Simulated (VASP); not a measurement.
# NaLa3 (Pm-3m) in VASP: single point with PBEsol

Aim: the single point of NaLa3 with PBEsol.

Program: VASP 6.6.1. These are calculated values, not measurements. Logs are shortened: lines on timing, memory, paths and dates and some standing lists are left out, and cuts for length are marked.

### 1 The cell of the first run

Symmetry: Pm-3m, No. 221, cubic system. Conventional cell: a = 5.256 Å, b = 5.256 Å, c = 5.256 Å, α = 90.00°, β = 90.00°, γ = 90.00°. Na (site symmetry m-3m) has 12 La at 3.72 Å within 4.9 Å. La (site symmetry 4/mmm) has 4 Na at 3.72 Å and 8 La at 3.72 Å within 4.9 Å.

### 2 Single point, PBEsol

The input, INCAR:

```
SYSTEM = NaLa3
PREC = Accurate
ENCUT = 500
EDIFF = 1E-6
ISMEAR = 0
SIGMA = 0.1
LREAL = .FALSE.
LASPH = .TRUE.
NELM = 200
ALGO = Normal
ISIF = 2
LWAVE = .FALSE.
LCHARG = .TRUE.
GGA = PS
LELF = .TRUE.
LVHAR = .TRUE.
NBANDS = 28
GGA_COMPAT = .FALSE.
LMAXMIX = 6
```

The input, KPOINTS:

```
regular mesh
0
G
  5 5 5
  0 0 0
```

The input, POSCAR:

```
NaLa3
1.0
    5.2562870000      0.0000000000      0.0000000000
    0.0000000000      5.2562870000      0.0000000000
    0.0000000000      0.0000000000      5.2562870000
Na La
1 3
Direct
    0.0000000000      0.0000000000      0.0000000000
    0.5000000000      0.0000000000      0.5000000000
    0.0000000000      0.5000000000      0.5000000000
    0.5000000000      0.5000000000      0.0000000000
```

Potentials or basis: VASP PAW PBE potentials, release 64 (Na_pv, La).

On the command line:

```
> cat potpaw_PBE.64/Na_pv/POTCAR potpaw_PBE.64/La/POTCAR > POTCAR
> mpirun -np 1 vasp_std > vasp.out
```

OUTCAR:

```text
SYSTEM = NaLa3
   PREC = Accurate
   ENCUT = 500
   EDIFF = 1E-6
   ISMEAR = 0
   LREAL = .FALSE.
   LASPH = .TRUE.
   NELM = 200
   ISIF = 2
   GGA = PS

 ion  position               nearest neighbor table
   1  0.000  0.000  0.000-
   2  0.500  0.000  0.500-
   3  0.000  0.500  0.500-
   4  0.500  0.500  0.000-

  LATTYP: Found a simple cubic cell.
 ALAT       =     5.2562870000

  Lattice vectors:

 A1 = (   5.2562870000,   0.0000000000,   0.0000000000)
 A2 = (   0.0000000000,   5.2562870000,   0.0000000000)
 A3 = (   0.0000000000,   0.0000000000,   5.2562870000)

Analysis of symmetry for initial positions (statically):
=====================================================================
 Subroutine PRICEL returns:
 Original cell was already a primitive cell.

 Routine SETGRP: Setting up the symmetry group for a
 simple cubic supercell.

 Subroutine GETGRP returns: Found 48 space group operations
 (whereof 48 operations were pure point group operations)
 out of a pool of 48 trial point group operations.

The static configuration has the point symmetry O_h .

Analysis of symmetry for dynamics (positions and initial velocities):
=====================================================================
 Subroutine PRICEL returns:
 Original cell was already a primitive cell.

 Routine SETGRP: Setting up the symmetry group for a
 simple cubic supercell.

 Subroutine GETGRP returns: Found 48 space group operations
 (whereof 48 operations were pure point group operations)
 out of a pool of 48 trial point group operations.

The dynamic configuration has the point symmetry O_h .

 Subroutine INISYM returns: Found 48 space group operations
 (whereof 48 operations are pure point group operations),
 and found     1 'primitive' translations

----------------------------------------------------------------------------------------

                                     Primitive cell

  volume of cell :     145.2236

  direct lattice vectors                    reciprocal lattice vectors
     5.256287000  0.000000000  0.000000000     0.190248364  0.000000000  0.000000000
     0.000000000  5.256287000  0.000000000     0.000000000  0.190248364  0.000000000
     0.000000000  0.000000000  5.256287000     0.000000000  0.000000000  0.190248364

  length of vectors
     5.256287000  5.256287000  5.256287000     0.190248364  0.190248364  0.190248364

  position of ions in fractional coordinates (direct lattice)
     0.000000000  0.000000000  0.000000000
     0.500000000  0.000000000  0.500000000
     0.000000000  0.500000000  0.500000000
     0.500000000  0.500000000  0.000000000

  ion indices of the primitive-cell ions
   primitive index   ion index
                 1           1
                 2           2
                 3           3
                 4           4

----------------------------------------------------------------------------------------

 KPOINTS: regular mesh

Automatic generation of k-mesh.
 Grid dimensions read from file:
 generate k-points for:    5    5    5

 Generating k-lattice:

  Cartesian coordinates                     Fractional coordinates (reciprocal lattice)
     0.038049673  0.000000000  0.000000000     0.200000000  0.000000000  0.000000000
     0.000000000  0.038049673  0.000000000     0.000000000  0.200000000  0.000000000
     0.000000000  0.000000000  0.038049673     0.000000000  0.000000000  0.200000000

  Length of vectors
     0.038049673  0.038049673  0.038049673

  Shift w.r.t. Gamma in fractional coordinates (k-lattice)
     0.000000000  0.000000000  0.000000000

 Subroutine IBZKPT returns following result:
 ===========================================

 Found     10 irreducible k-points:

 Following reciprocal coordinates:
            Coordinates               Weight
  0.000000  0.000000  0.000000      1.000000
  0.200000  0.000000  0.000000      6.000000
  0.400000  0.000000  0.000000      6.000000
  0.200000  0.200000  0.000000     12.000000
  0.400000  0.200000  0.000000     24.000000
  0.400000  0.400000  0.000000     12.000000
  0.200000  0.200000  0.200000      8.000000
  0.400000  0.200000  0.200000     24.000000
  0.400000  0.400000  0.200000     24.000000
  0.400000  0.400000  0.400000      8.000000
   k-points           NKPTS =     10   k-points in BZ     NKDIM =     10   number of bands    NBANDS=     28
   number of dos      NEDOS =    301   number of ions     NIONS =      4
   total plane-waves  NPLWV =  64000
   dimension x,y,z NGX =    40 NGY =   40 NGZ =   40
   dimension x,y,z NGXF=    80 NGYF=   80 NGZF=   80
   ions per type =               1   3
   NGX,Y,Z   is equivalent  to a cutoff of  12.65, 12.65, 12.65 a.u.
   NGXF,Y,Z  is equivalent  to a cutoff of  25.30, 25.30, 25.30 a.u.
 SYSTEM =  NaLa3
   PREC   = accura    normal or accurate (medium, high low for compatibility)
   ISTART =      0    job   : 0-new  1-cont  2-samecut
   ICHARG =      2    charge: 1-file 2-atom 10-const
   ISPIN  =      1    spin polarized calculation?
   LNONCOLLINEAR =      F non collinear calculations
   LSORBIT =      F    spin-orbit coupling
   LASPH  =      T    aspherical Exc in radial PAW
   ENCUT  =  500.0 eV  36.75 Ry    6.06 a.u.   9.58  9.58  9.58*2*pi/ulx,y,z
   NELM   =    200;   NELMIN=  2; NELMDL= -5     # of ELM steps
   EDIFF  = 0.1E-05   stopping-criterion for ELM
   LREAL  =      F    real-space projection
   EDIFFG = 0.1E-04   stopping-criterion for IOM
   NSW    =      0    number of steps for IOM
   IBRION =     -1    ionic relax: 0-MD 1-quasi-New 2-CG
   NFREE  =      0    steps in history (QN), initial steepest desc. (CG)
   ISIF   =      2    stress and relaxation
   ISYM   =      2    0-nonsym 1-usesym 2-fastsym
   POTIM  = 0.5000    time-step for ionic-motion
   TEBEG  =    0.0;   TEEND  =   0.0 temperature during run
   PSTRESS=    0.0 pullay stress
   NELECT =      40.0000    total number of electrons
   NUPDOWN=      -1.0000    fix difference up-down
   EMIN   =  10.00;   EMAX   =-10.00  energy-range for DOS
   EFERMI =   0.00;   METHOD = LEGACY
   ISMEAR =     0;   SIGMA  =   0.10  broadening in eV -4-tet -1-fermi 0-gaus
   EFERMI_NEDOS =   21; number of points for ismear=-14 and -15
   IALGO  =     38    algorithm
   IMIX   =      4    mixing-type and parameters
     AMIX     =   0.40;   BMIX     =  1.00
     AMIX_MAG =   1.60;   BMIX_MAG =  1.00
  volume/ion in A,a.u.               =      36.31       245.00
  Fermi-wavevector in a.u.,A,eV,Ry     =   1.065162  2.012865 15.436770  1.134571
  Thomas-Fermi vector in A             =   2.200705
   LORBIT       =      0    0 simple, 1 ext, 2 COOP (PROOUT), +10 PAW based schemes
   GGA     = PS    functional components
   LHFCALC =     F    Hartree Fock is set to
   AEXX    =    0.0000 exact exchange contribution
   IVDW    =     0    specifies the selected vdW correction
   LEPSILON=     F    determine dielectric tensor
   LRPA    =     F    only Hartree local field effects (RPA)
 non-spin polarized calculation
 Gauss-broadening in eV      SIGMA  =   0.10
  energy-cutoff  :      500.00
  volume of cell :      145.22
 maximum number of plane-waves:      3743
 NGX is ok and might be reduce to    40

 number of electron      40.0000008 magnetization

 Free energy of the ion-electron system (eV)
  ---------------------------------------------------
  ext. energy  EPLUGINS =         0.00000000
  ---------------------------------------------------
  free energy    TOTEN  =       -16.39553429 eV

  energy without entropy =      -16.35494712  energy(sigma->0) =      -16.37524070

 E-fermi :   5.9668     XC(G=0):  -9.0714

 val. band max:        5.8665389911   @ k =   0.4000   0.2000   0.0000
 cond. band min:       5.9745054154   @ k =   0.2000   0.2000   0.2000
 fundamental gap:      0.1079664243
 Fermi energy:         5.9667916142

 k-point     1 :       0.0000    0.0000    0.0000
  band No.  band energies     occupation
      1     -27.0268      2.00000
      2     -26.8170      2.00000
      3     -26.8170      2.00000
      4     -17.5203      2.00000
      5     -17.5203      2.00000
      6     -17.5203      2.00000
[... 20 lines left out ...]
     27       7.6367      0.00000
     28       7.6404      0.00000

 k-point     2 :       0.2000    0.0000    0.0000
  band No.  band energies     occupation
      1     -27.0095      2.00000
      2     -26.8348      2.00000
      3     -26.8167      2.00000
      4     -17.5202      2.00000
      5     -17.5202      2.00000
      6     -17.5202      2.00000
[... 20 lines left out ...]
     27       7.5154      0.00000
     28       7.6283      0.00000

 k-point     3 :       0.4000    0.0000    0.0000
  band No.  band energies     occupation
      1     -26.9690      2.00000
      2     -26.8761      2.00000
      3     -26.8163      2.00000
      4     -17.5201      2.00000
      5     -17.5201      2.00000
      6     -17.5200      2.00000
[... 20 lines left out ...]
     27       7.3034      0.00000
     28       7.5474      0.00000

 k-point     4 :       0.2000    0.2000    0.0000
  band No.  band energies     occupation
      1     -26.9934      2.00000
      2     -26.8413      2.00000
      3     -26.8263      2.00000
      4     -17.5204      2.00000
      5     -17.5201      2.00000
      6     -17.5200      2.00000
[... 144 lines left out ...]
     27       7.4763      0.00000
     28       7.5750      0.00000

 k-point     9 :       0.4000    0.4000    0.2000
  band No.  band energies     occupation
      1     -26.9150      2.00000
      2     -26.8797      2.00000
      3     -26.8647      2.00000
      4     -17.5206      2.00000
      5     -17.5206      2.00000
      6     -17.5202      2.00000
[... 20 lines left out ...]
     27       7.5303      0.00000
     28       7.5728      0.00000

 k-point    10 :       0.4000    0.4000    0.4000
  band No.  band energies     occupation
      1     -26.8994      2.00000
      2     -26.8792      2.00000
      3     -26.8792      2.00000
      4     -17.5209      2.00000
      5     -17.5209      2.00000
      6     -17.5207      2.00000
[... 20 lines left out ...]
     27       7.4075      0.00000
     28       7.5785      0.00000

------------------------ aborting loop because EDIFF is reached ----------------------------------------

  FORCE on cell =-STRESS in cart. coord.  units (eV):
  Direction    XX          YY          ZZ          XY          YZ          ZX
  --------------------------------------------------------------------------------------
  -------------------------------------------------------------------------------------
  Total       -1.2413877     -1.2413877     -1.2413877      0.0000000     -0.0000000      0.0000000
  in kB      -13.6955925    -13.6955925    -13.6955925      0.0000000     -0.0000000      0.0000000
  external PRESSURE =     -13.6955925 kB  Pullay stress =       0.0000000 kB

 VOLUME and BASIS-vectors are now :
 -----------------------------------------------------------------------------
  energy-cutoff  :      500.00
  volume of cell :      145.22
      direct lattice vectors                 reciprocal lattice vectors
     5.256287000  0.000000000  0.000000000     0.190248364  0.000000000  0.000000000
     0.000000000  5.256287000  0.000000000     0.000000000  0.190248364  0.000000000
     0.000000000  0.000000000  5.256287000     0.000000000  0.000000000  0.190248364

 POSITION                                       TOTAL-FORCE (eV/Angst)
 -----------------------------------------------------------------------------------
      0.00000      0.00000      0.00000         0.000000      0.000000      0.000000
      2.62814      0.00000      2.62814         0.000000      0.000000      0.000000
      0.00000      2.62814      2.62814         0.000000      0.000000      0.000000
      2.62814      2.62814      0.00000         0.000000      0.000000      0.000000
 -----------------------------------------------------------------------------------
    total drift:                                0.000000     -0.000000     -0.000000

  FREE ENERGIE OF THE ION-ELECTRON SYSTEM (eV)
  ---------------------------------------------------
  free  energy   TOTEN  =       -16.3955342855 eV

  energy  without entropy=      -16.3549471206  energy(sigma->0) =      -16.37524070
```

Run time: 74 s. Hardware: 1 thread of Intel Xeon 8481C, shared host; peak memory 0.25 GiB.

What came out:

| Item | Value |
| --- | --- |
| Free energy | -16.3955 eV |
| Pressure | -1.4 GPa |
| Band gap on the k mesh | zero (bands 20 and 21 overlap by 1.38 eV) |

Levels at points of the mesh, in eV from the Fermi level:
```csv
k point,band 17,band 18,band 19,band 20,band 21,band 22,band 23,band 24
"(0.00, 0.00, 0.00)",-2.11,-0.89,-0.89,-0.72,-0.72,-0.72,1.37,1.52
```

Caveat: the PAW data sets were made with another functional, which shifts forces and pressure a little; spin-orbit coupling is left out, which moves the levels of the heavy elements.

The gap in the log of VASP goes by the Fermi energy; the results here count the filled bands.